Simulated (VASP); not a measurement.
Input of a VASP 6.6.1 run:

File INCAR:

```
ALGO = Normal ; EDIFF = 1E-8
ENCUT = 400 ; GGA_COMPAT = False
ISIF = 2 ; ISMEAR = -1
LASPH = True ; LCHARG = False
LEFG = True ; LREAL = False
LWAVE = False ; NBANDS = 21
NELM = 120 ; PREC = Accurate
SIGMA = 0.05
```

File KPOINTS:

```
k-points
0
Gamma
  15 15 15
```

Contents of POSCAR:

```
Sn
1.0
   -2.9450085000      2.9450085000      1.5906500000
    2.9450085000     -2.9450085000      1.5906500000
    2.9450085000      2.9450085000     -1.5906500000
Sn
2
Direct
    0.0000000000      0.0000000000      0.0000000000
    0.7500000000      0.2500000000      0.5000000000
```

Potentials or basis: VASP PAW LDA potentials, release 64 (Sn_d).

The run is started by

```console
$ cat potpaw_LDA.64/Sn_d/POTCAR > POTCAR
$ mpirun -np 1 vasp_std > vasp.out
```

(1) Estimate the band gap on the k mesh.

(2) Estimate the pressure.

Results:

(1) zero (bands 14 and 15 overlap by 4.12 eV).

(2) -2.8 GPa.

Caveat: the cell differs from its parent crystal (equal xx and yy strain of +1 %); without QUAD_EFG the Cq values of the log hold for a quadrupole moment of 1 mb, not for the nuclei; spin-orbit coupling is left out, which moves the levels of the heavy elements.

Run time: the VASP run behind this (2 atoms in its input) needed 2.2 min (wall time) on one MPI rank of virtual AMD Turin. The host was shared with other jobs.
